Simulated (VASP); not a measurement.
Si3N: single point with PBE+D3(BJ)

The system is Si3N, a slab with vacuum.

```
Si N
1.0
     3.81552    0.00000    0.00000
    -1.90776    3.30433    0.00000
     0.00000    0.00000   25.79138
Si N
6 2
Direct
  0.66667 0.33333 0.15509
  0.33333 0.66667 0.18598
  0.33333 0.66667 0.27748
  0.66667 0.33333 0.30703
  0.66667 0.33333 0.39974
  0.33333 0.66667 0.42616
  0.66667 0.83333 0.56962
  0.66667 0.83333 0.61227
```

```yaml
Program: VASP 6.6.1
Task: single point
Functional: PBE
Dispersion: D3(BJ)
Potentials_or_basis: VASP PAW PBE potentials, release 64 (Si, N)
Cutoff: 520 eV
k_mesh: 9 × 9 × 1
Occupations: gaussian, width 0.05 eV
Spin: no spin polarisation
Dipole_correction: yes
Further_INCAR_settings: ALGO = Normal; EDIFF = 1e-06; NBANDS = 27
```

- Largest force: 2.158 eV/Å
- Band gap on the k mesh: zero (bands 17 and 18 overlap by 0.08 eV)
- Dispersion energy per atom: -0.222 eV

Forces in eV/Å, atoms in the order of the input:
```
Si  -0.001 -0.001  0.498
Si  -0.001  0.000 -0.593
Si   0.004  0.002  0.119
Si  -0.001 -0.001 -0.004
Si   0.001  0.000  0.007
Si  -0.013 -0.008 -0.007
N    0.021  0.012 -2.158
N   -0.009 -0.005  2.138
```

Levels at points of the mesh, in eV from the Fermi level:
```tsv
k point	band 15	band 16	band 17	band 18	band 19	band 20
(0.00, 0.00, 0.00)	-0.65	-0.02	-0.02	0.83	1.48	2.54
```

Run time: 8.1 min on 1 thread of Intel(R) Xeon(R) 6975P-C (Granite Rapids) (shared host), peak memory 0.47 GiB.

Caveat: the standard files for N, O and F lose accuracy on very short bonds.
